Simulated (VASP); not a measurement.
Set up this calculation in VASP 6.6.1, as the native input.

```yaml
Task: single point
Functional: PBEsol
Potentials_or_basis: VASP PAW PBE potentials, release 64 (Co, Sn_d)
Cutoff: 520 eV
k_mesh: 12 × 12 × 12
Occupations: gaussian, width 0.15 eV
Spin: no spin polarisation
Dipole_correction: no
Further_INCAR_settings: ALGO = Fast; EDIFF = 1e-06; NBANDS = 44
```

The structure of CoSn lies in POSCAR:

```
CoSn
1.0
    4.9119406436      0.0000000000      0.0000000000
   -2.4559703218      4.2538653792      0.0000000000
    0.0000000000      0.0000000000      4.7072186764
Co Sn
3 3
Direct
    0.0000000000      0.5000000000      0.0000000000
    0.5000000000      0.5000000000      0.0000000000
    0.5000000000      0.0000000000      0.0000000000
    0.6666666667      0.3333333333      0.5000000000
    0.3333333333      0.6666666667      0.5000000000
    0.0000000000      0.0000000000      0.0000000000
```

This cell differs from its parent crystal: ratio of the length along z to the lengths across it x 1.2, volume and fractional coordinates fixed.

These files were run (other wordings do the same):

INCAR

```
ALGO = Fast
EDIFF = 1E-6
ENCUT = 520
GGA = PS
ISIF = 2
ISMEAR = 0
LASPH = True
LCHARG = False
LREAL = False
LWAVE = False
NBANDS = 44
NELM = 60
PREC = Accurate
SIGMA = 0.15
```

KPOINTS

```
k-points
0
Gamma
  12 12 12
```

Potentials or basis: VASP PAW PBE potentials, release 64 (Co, Sn_d).

Command:

```bash
$ cat potpaw_PBE.64/Co/POTCAR potpaw_PBE.64/Sn_d/POTCAR > POTCAR
$ mpirun -np 1 vasp_std > vasp.out
```

It gave:

```
Pressure               : 5.7 GPa
Band gap on the k mesh : zero (an odd number of electrons rules out a gap without spin polarisation)
```

Caveat: the stress differs along the axes, from -17 to 17 GPa; the PAW data sets were made with another functional, which shifts forces and pressure a little; spin-orbit coupling is left out, which moves the levels of the heavy elements; the run has no spin polarisation.

It took 7.9 min on 1 thread of AMD EPYC 9R45 96-Core Processor (Zen 5), with other jobs on the host, peak memory 0.52 GiB.
